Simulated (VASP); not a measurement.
Here is a VASP 6.6.1 calculation.

INCAR

```
ALGO = Normal
EDIFF = 1E-6
ENCUT = 520
GGA = PE
GGA_COMPAT = False
ISIF = 2
ISMEAR = -1
LASPH = True
LCHARG = False
LREAL = False
LWAVE = False
NBANDS = 102
NELECT = 174.0
NELM = 120
PREC = Accurate
SIGMA = 0.01
```

The input KPOINTS:

```
Automatic mesh
0
Gamma
  1 1 1
  0.25 0.25 0.25
```

The input POSCAR:

```
Hf6SnO16
1.0
   -0.8929106200      5.2124939800      5.2775973300
    4.2687115500      0.0000000000      5.2725637200
    5.1616221700      5.2124939800     -0.0050336100
Hf Sn O
6 1 16
Direct
    0.4501654112      0.2615393485      0.0178107648
    0.9265194256      0.7692138988      0.5037621304
    0.0250846358      0.7736256761      0.9300044289
    0.0632625729      0.2379789852      0.4844930717
    0.5589147274      0.7258660276      0.9773811476
    0.9916695302      0.2229924739      0.0483733017
    0.5069087792      0.2918033027      0.4660525363
    0.0905541800      0.8727231036      0.6058617802
    0.6752858002      0.3354760559      0.0453784373
    0.0993899484      0.4136359057      0.1354486921
    0.6124982020      0.9276483380      0.6484108802
    0.3425427083      0.6490688875      0.9417795424
    0.8546333199      0.1708124042      0.3762335213
    0.3945372912      0.1363107530      0.3502626097
    0.9031866705      0.5812089417      0.8621527304
    0.3013559440      0.0189715115      0.0609560332
    0.8216947032      0.5184226511      0.5372354034
    0.0705077303      0.1094151132      0.7983466065
    0.5431696517      0.5999615243      0.2809256885
    0.1865052775      0.4722756531      0.4835950648
    0.7029626868      0.9579404740      0.9689245199
    0.4360692692      0.3652643311      0.7262125528
    0.9563855775      0.8776682728      0.1906908552
```

Potentials or basis: VASP PAW PBE potentials, release 64 (Hf_pv, Sn_d, O).

The run is started by

```sh
$ cat potpaw_PBE.64/Hf_pv/POTCAR potpaw_PBE.64/Sn_d/POTCAR potpaw_PBE.64/O/POTCAR > POTCAR
$ mpirun -np 1 vasp_std > vasp.out
```

Problem. What does it give for the largest force?

Solution. 0.285 eV/Å.

Forces on the atoms (eV/Å):
```
Hf  -0.013 -0.051  0.043
Hf  -0.104  0.106 -0.120
Hf  -0.069  0.003  0.083
Hf   0.112  0.006  0.104
Hf   0.009  0.059 -0.051
Hf   0.034 -0.005 -0.051
Sn   0.005 -0.049 -0.109
O    0.113 -0.043 -0.093
O   -0.120 -0.056  0.025
O   -0.098  0.008 -0.003
O   -0.045  0.108  0.064
O    0.153  0.053 -0.070
O   -0.220  0.091  0.081
O   -0.048 -0.135 -0.091
O    0.062 -0.019 -0.058
O    0.047  0.026  0.094
O   -0.009  0.142  0.098
O    0.062 -0.138 -0.060
O   -0.160 -0.183  0.148
O    0.054 -0.156 -0.023
O    0.014 -0.034 -0.016
O    0.201  0.186  0.001
O    0.019  0.082  0.003
```

Caveat: the k points lie up to 0.55 Å⁻¹ apart; the cell carries a net charge on a neutralising background, which shifts energy and pressure.

Run time: the PBE single point behind this (23 atoms in its input) took 2.4 min of wall time on one MPI rank of Intel Xeon (Emerald Rapids). The host was shared with other jobs, which can slow a run.
